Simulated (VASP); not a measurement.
PbSe2:

```
CELL_PARAMETERS angstrom
2.05255 1.18504 5.68428
-2.05255 1.18504 5.68428
0.00000 -2.37008 5.68428
ATOMIC_POSITIONS crystal
Pb 0.00000 0.00000 0.00000
Se 0.23163 0.23163 0.23163
Se 0.76837 0.76837 0.76837
```

Base run:

| Item | Value |
| --- | --- |
| Program | VASP 6.6.1 |
| Functional | LDA |
| Potentials or basis | VASP PAW LDA potentials, release 64 (Pb_d, Se) |
| Cutoff | 500 eV |
| k mesh | 10 × 10 × 10 |
| Occupations | gaussian, width 0.05 eV |
| Spin | no spin polarisation |

Its results: band gap on the k mesh zero (bands 13 and 14 overlap by 0.78 eV); pressure -4.3 GPa; largest force 0.066 eV/Å.

**Question.** The run is repeated on the same cell with these changes: functional from LDA to PBEsol; potentials or basis from VASP PAW LDA potentials, release 64 (Pb_d, Se) to VASP PAW PBE potentials, release 64 (Pb_d, Se). What comes out?

**Answer.** Band gap on the k mesh zero (bands 13 and 14 overlap by 0.78 eV); pressure -2.9 GPa; largest force 0.021 eV/Å.

Caveats: semilocal functionals underestimate gaps, so a narrow gap can read as zero; spin-orbit coupling is left out, which moves the levels of the heavy elements; the cell stands under tension (at least some runs); the PAW data sets were made with another functional, which shifts forces and pressure a little (at least some runs).

Wall times with 3 atoms in the input: LDA single point, 9.2 min; PBEsol single point, 9.2 min. They ran on one MPI rank of Intel Xeon 8259CL. Launch command: `mpirun -np 1 vasp_std > vasp.out`. This isn't a like-for-like benchmark. The hosts were shared, so the times are rough.
